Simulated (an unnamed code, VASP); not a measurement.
**One calculation of InSe, two programs**

```
Se In
1.0
     4.03585    0.00000    0.00000
    -2.01792    3.49515    0.00000
     0.00000    0.00000   34.52000
Se In
2 2
Direct
  0.66667 0.33333 0.20332
  0.66667 0.33333 0.35751
  0.33333 0.66667 0.23991
  0.33333 0.66667 0.32092
```

Alike in both runs: functional r2SCAN; k mesh 12 × 12 × 1; occupations gaussian, width 0.03 eV; no spin polarisation.

The unnamed code relaxed the structure, and its values are those at the end. VASP's run is a single point on that final structure, the one shown.

```csv
,VASP,unnamed code
version,VASP 6.6.1,unnamed code
potentials or method,"VASP PAW PBE potentials, release 64 (Se, In_d)","scalar-relativistic, plane waves, PAW"
plane-wave cutoff (eV),440,500
valence electrons in the cell,38,58
```

```csv
,VASP,unnamed code,unnamed code less VASP
gap on the k mesh at the Fermi level (eV),1.94,1.95,+0.008
least direct gap on the mesh (eV),2.00,2.01,+0.007
rms of the force components (eV/Å),0.007,0.000,-0.0071
```

VASP's potentials were made for PBE, not for r2SCAN. VASP's potentials hold 38 valence electrons a cell and the unnamed code's 58, so a difference there can come from the potentials and not from the codes. The unnamed code's warnings: slab cell height set, structure snapped to symmetry, xc potential rough in thin density.

Run times:

|  | unnamed code | VASP |
| --- | --- | --- |
| wall time | 143 s | not given |
| run on | 4 threads | 1 core |
| processor | Arm Neoverse V2 | virtual AMD Turin |
| launch command | `dft run input.yaml --threads 4 --pin off --max-ram 12288MiB --backend cpu --events-out ev --progress --plain --runs-dir out` | `mpirun -np 1 vasp_std > vasp.out` |

Each run was timed once on a shared host, so it is rough. The unnamed code's time covers its whole relaxation, of 6 steps. The unnamed code was a development build. These times show the scale of the cost.
